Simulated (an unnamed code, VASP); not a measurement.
## One calculation of LaNb2, two programs

```xyz
6
Lattice="0.0000 4.0481 4.0481 4.0481 0.0000 4.0481 4.0481 4.0481 0.0000" Properties=species:S:1:pos:R:3 pbc="T T T"
La    1.0120    1.0120    1.0120
La   -1.0120   -1.0120   -1.0120
Nb    4.0481    4.0481    4.0481
Nb    2.0240    2.0240    4.0481
Nb    2.0240    4.0481    2.0240
Nb    4.0481    2.0240    2.0240
```

Alike in both runs: functional PBEsol; k mesh 7 × 7 × 7; occupations fermi-dirac, width 0.05 eV; no spin polarisation.

The unnamed code relaxed the structure, and its values are those at the end. VASP's run is a single point on that final structure, the one shown.

|  | VASP | unnamed code |
| --- | --- | --- |
| version | VASP 6.6.1 | unnamed code |
| potentials or method | VASP PAW PBE potentials, release 64 (La, Nb_sv) | PAW with the unnamed code's default frozen-core files, scalar-relativistic |
| plane-wave cutoff (eV) | 520 | 420 |
| valence electrons in the cell | 74 | 74 |

```tsv
	VASP	unnamed code	unnamed code less VASP
pressure (GPa)	-0.1	0.0	+0.13
```

VASP's potentials were made for PBE, not for PBEsol. The functional is the same, so the differences come from potentials, cutoffs and numerics.

Neither program's run includes spin-orbit coupling.

Run times:

- unnamed code: 12 s of wall time on 2 threads of an Intel Xeon Platinum 8488C (Sapphire Rapids), started by `dft run input.yaml --threads 2 --pin off --max-ram 5120MiB --backend cpu --events-out ev --progress --plain --runs-dir out`.

Each time is that of a single run on a host shared with other jobs, which can slow it. The unnamed code's time covers its whole relaxation, of 5 steps. The unnamed code was a development build. These times show the scale of the cost.
